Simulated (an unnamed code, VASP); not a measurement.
One calculation of Ta4O, two programs

```
Ta O
1.0
     5.07799    0.00000    0.00000
    -2.53899    4.39767    0.00000
     0.00000    0.00000    4.02232
Ta O
4 1
Direct
  0.41506 0.00000 0.50000
  0.00000 0.41506 0.50000
  0.58494 0.58494 0.50000
  0.00000 0.00000 0.50000
  0.00000 0.00000 0.00000
```

Alike in both runs: task relaxation of cell and atoms; functional PBE; k mesh 6 × 6 × 4; occupations gaussian, width 0.1 eV; no spin polarisation.

|  | VASP | unnamed code |
| --- | --- | --- |
| version | VASP 6.6.1 | unnamed code |
| potentials or method | VASP PAW PBE potentials, release 64 (Ta_pv, O), cutoff 600 eV | scalar-relativistic, plane waves, PAW |
| valence electrons in the cell | 50 | 58 |

|  | VASP | unnamed code | unnamed code less VASP |
| --- | --- | --- | --- |
| gap on the k mesh at the Fermi level, each at its own relaxed structure (eV) | none | none | - |
| relaxed volume (Å³/atom) | 21.37 | 21.35 | -0.025 |
| relaxed cell length with the largest relative difference (Å) | 3.826 | 3.821 | -0.0053 |

A gap of «none» marks a metal or a gap that the smearing closes. VASP's potentials hold 50 valence electrons a cell and the unnamed code's 58, so a difference there can come from the potentials and not from the codes.

The k mesh is coarse, so the values compare programs but aren't converged. Neither program's run includes spin-orbit coupling. Noted on VASP's run: the volume moved by over 15 %.

Time and hardware:

|  | VASP | unnamed code |
| --- | --- | --- |
| wall time | not given | 20 s |
| run on | 1 core | 1 thread |
| processor | AMD EPYC 7R13 | AMD EPYC 9R45 (Zen 5) |
| launch command | `mpirun -np 1 vasp_std > vasp.out` | `dft run input.yaml --threads 1 --pin off --max-ram 2560MiB --backend cpu --events-out ev --progress --plain --runs-dir out` |

Each run was timed once on a host shared with other jobs, which can slow it. The unnamed code's time covers its whole relaxation, of 8 steps. The unnamed code was a development build. These times show the scale of the cost.
